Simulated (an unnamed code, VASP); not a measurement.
# Two plane-wave programs on BaTe

The input POSCAR:

```
BaTe
1.0
    5.9738370715      0.0000000000      0.0000000000
   -2.9869185357      5.1734946620      0.0000000000
    0.0000000000      0.0000000000      7.0021674675
Ba Te
2 2
Direct
    0.3333333333      0.6666666667      0.2500000000
    0.6666666667      0.3333333333      0.7500000000
    0.6666666667      0.3333333333      0.2500000000
    0.3333333333      0.6666666667      0.7500000000
```

The input INCAR.step1:

```
  PREC = Accurate
  ENCUT = 550
  ISMEAR = 0
  SIGMA = 0.01
  LREAL = F
  LASPH = T
  NELM = 120
  NBANDS = 24
  GGA = PE
  ALGO = Normal
  EDIFF = 1E-5
  LWAVE = T
  LCHARG = F
  GGA_COMPAT = F
```

Contents of INCAR.step2:

```
  PREC = Accurate
  ENCUT = 550
  EDIFF = 1E-6
  ISMEAR = 0
  SIGMA = 0.01
  LREAL = F
  LASPH = T
  NELM = 120
  ALGO = Normal
  ISIF = 2
  LWAVE = F
  LCHARG = T
  METAGGA = R2SCAN
  LMIXTAU = T
  LELF = T
  LVHAR = T
  NBANDS = 24
  ISTART = 1
  GGA_COMPAT = F
```

The input KPOINTS:

```
Automatic mesh
0
Gamma
  6 6 4
```

Input for the unnamed code:

```yaml
crystal:
  lattice:
    - [5.9738370715, 0.0, 0.0]
    - [-2.9869185357, 5.173494662, 0.0]
    - [0.0, 0.0, 7.0021674675]
  atoms:
    - { symbol: Ba, position: [0.3333333333, 0.6666666667, 0.25] }
    - { symbol: Ba, position: [0.6666666667, 0.3333333333, 0.75] }
    - { symbol: Te, position: [0.6666666667, 0.3333333333, 0.25] }
    - { symbol: Te, position: [0.3333333333, 0.6666666667, 0.75] }
kpoints:
  mp_grid: { grid: [6, 6, 4] }
  band_path:
    path:
      - [0.0, 0.0, 0.0]
      - [0.5, 0.0, 0.0]
      - [0.3333333333, 0.3333333333, 0.0]
      - [0.0, 0.0, 0.5]
      - [0.5, 0.0, 0.5]
      - [0.3333333333, 0.3333333333, 0.5]
    npoints: 1
hamiltonian:
  xc: r2scan
scf:
  occupations: { method: fixed }
  n_extra_bands: 5
output:
  forces: true
  stress: true
  eigenvalues: true
```

Alike in both runs: task single point; functional r2SCAN; k mesh 6 × 6 × 4; no spin polarisation.

|  | VASP | unnamed code |
| --- | --- | --- |
| version | VASP 6.6.1 | unnamed code |
| potentials or method | VASP PAW PBE potentials, release 64 (Ba_sv, Te) | plane waves, PAW |
| plane-wave cutoff (eV) | 550 | 500 |
| occupations | gaussian, width 0.01 eV | fixed |
| valence electrons in the cell | 32 | 52 |

```tsv
	VASP	unnamed code	unnamed code less VASP
gap on the k mesh at the Fermi level (eV)	2.24	2.31	+0.069
pressure (GPa)	0.2	0.0	-0.24
traceless stress, the component that is largest in VASP (GPa)	0.09	0.03	-0.059
```

VASP's potentials were made for PBE, not for r2SCAN. VASP's potentials hold 32 valence electrons a cell and the unnamed code's 52, so a difference there can come from the potentials and not from the codes.

Neither program's run includes spin-orbit coupling.
